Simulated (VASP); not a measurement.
A run of VASP 6.6.1 is set up as follows.

POSCAR

```
ZnS
1.0
    3.8454923825      0.0000000000      0.0000000000
   -1.9227461912      3.3302940933      0.0000000000
    0.0000000000      0.0000000000      6.2096782797
Zn S
2 2
Direct
    0.3333333333      0.6666666667     -0.0010723570
    0.6666666667      0.3333333333      0.4989276430
    0.3333333333      0.6666666667      0.3760723570
    0.6666666667      0.3333333333      0.8760723570
```

The input INCAR.step1:

```
SYSTEM = ZnS
  PREC = Accurate
  ENCUT = 550
  ISMEAR = 0
  SIGMA = 0.01
  LREAL = .False.
  LASPH = .True.
  NELM = 120
  NBANDS = 26
  GGA = PE
  ALGO = Normal
  EDIFF = 1E-5
  LWAVE = .True.
  LCHARG = .False.
  GGA_COMPAT = .False.
```

INCAR.step2

```
SYSTEM = ZnS
  PREC = Accurate
  ENCUT = 550
  EDIFF = 1E-6
  ISMEAR = 0
  SIGMA = 0.01
  LREAL = .False.
  LASPH = .True.
  NELM = 120
  ALGO = Normal
  ISIF = 2
  LWAVE = .False.
  LCHARG = .False.
  METAGGA = R2SCAN
  LMIXTAU = .True.
  NBANDS = 26
  ISTART = 1
  GGA_COMPAT = .False.
```

The input KPOINTS:

```
regular mesh
0
Gamma
  6 6 4
  0 0 0
```

Potentials or basis: VASP PAW PBE potentials, release 64 (Zn, S).

Run with:

```sh
$ cat potpaw_PBE.64/Zn/POTCAR potpaw_PBE.64/S/POTCAR > POTCAR
$ cp INCAR.step1 INCAR
$ mpirun -np 1 vasp_std > vasp.out
$ cp INCAR.step2 INCAR
$ mpirun -np 1 vasp_std > vasp.out
```

Problem. What does it give for the pressure?

Solution. -1.0 GPa.

Problem. Predict the band gap on the k mesh.

Solution. 2.76 eV.

Stress tensor (GPa, compression positive):
```
-1.54  0.00  0.00
 0.00 -1.54  0.00
 0.00  0.00  0.05
```

Caveat: the PAW data sets were made with another functional, which shifts forces and pressure a little.

Time and hardware: the r2SCAN single point behind this (4 atoms in its input) took 3.6 min (wall time) on one MPI rank of Intel Xeon 8481C. The host was shared, so the time is rough.
